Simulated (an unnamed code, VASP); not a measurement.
This is a calculation of ZnCu for VASP 6.6.1.

The input POSCAR:

```
ZnCu
1.0
    2.9051978236      0.0000000000      0.0000000000
    0.0000000000      2.9051978236      0.0000000000
    0.0000000000      0.0000000000      2.9051978236
Zn Cu
1 1
Direct
    0.5000000000      0.5000000000      0.5000000000
    0.0000000000      0.0000000000      0.0000000000
```

INCAR.step1

```
SYSTEM = ZnCu
PREC = Accurate
ENCUT = 900
ISMEAR = -1
SIGMA = 0.05
LREAL = .False.
LASPH = .True.
NELM = 120
NBANDS = 22
GGA = PE
ALGO = Normal
EDIFF = 1E-5
LWAVE = .True.
LCHARG = .False.
GGA_COMPAT = .False.
```

File INCAR.step2:

```
SYSTEM = ZnCu
PREC = Accurate
ENCUT = 900
EDIFF = 1E-6
ISMEAR = -1
SIGMA = 0.05
LREAL = .False.
LASPH = .True.
NELM = 120
ALGO = Normal
ISIF = 2
LWAVE = .False.
LCHARG = .False.
METAGGA = R2SCAN
LMIXTAU = .True.
NBANDS = 22
ISTART = 1
GGA_COMPAT = .False.
```

Contents of KPOINTS:

```
regular mesh
0
Gamma
  9 9 9
  0 0 0
```

Potentials or basis: VASP PAW PBE potentials, release 64 (Zn, Cu_sv_GW).

Run with:

```sh
$ cat potpaw_PBE.64/Zn/POTCAR potpaw_PBE.64/Cu_sv_GW/POTCAR > POTCAR
$ cp INCAR.step1 INCAR
$ mpirun -np 1 vasp_std > vasp.out
$ cp INCAR.step2 INCAR
$ mpirun -np 1 vasp_std > vasp.out
```

Problem. Translate it to the unnamed code. Potentials there: unnamed-code PAW.

Solution. As run (the cutoff follows the program's own potentials):

input.yaml

```yaml
crystal:
  lattice:
    - [2.9051978236, 0.0, 0.0]
    - [0.0, 2.9051978236, 0.0]
    - [0.0, 0.0, 2.9051978236]
  atoms:
    - { symbol: Zn, position: [0.5, 0.5, 0.5] }
    - { symbol: Cu, position: [0.0, 0.0, 0.0] }
hamiltonian:
  xc: r2scan
  pseudopotentials: { kind: paw }
kpoints:
  mp_grid: { grid: [9, 9, 9] }
scf:
  occupations: { method: fermi_dirac, width: 0.05 }
output:
  forces: true
  stress: true
  eigenvalues: true
```

Potentials or basis: unnamed-code PAW.

Run with:

```console
$ dft run input.yaml --threads 2 --pin off --max-ram 5632MiB --backend cpu --events-out ev --progress --plain --runs-dir out
```

Both were run:

|  | VASP | unnamed code | unnamed code less VASP |
| --- | --- | --- | --- |
| gap on the k mesh at the Fermi level (eV) | none | none | - |
| pressure (GPa) | 2.5 | 2.2 | -0.27 |

VASP's potentials were made for PBE, not for r2SCAN. A gap of «none» marks a metal or a gap that the smearing closes. With one functional, cell and mesh, what is left measures potentials, basis and numerics.

Cost of the runs:

|  | VASP | unnamed code |
| --- | --- | --- |
| wall time | not given | 3.1 s |
| run on | 1 core | 2 threads |
| processor | Intel Xeon Platinum 8488C (Sapphire Rapids) | Arm Neoverse N1 |
| launch command | `mpirun -np 1 vasp_std > vasp.out` | `dft run input.yaml --threads 2 --pin off --max-ram 5632MiB --backend cpu --events-out ev --progress --plain --runs-dir out` |

Each time is that of a single run on a shared host, so it is rough. A time includes anything else that the run computed. The unnamed code was a development build.
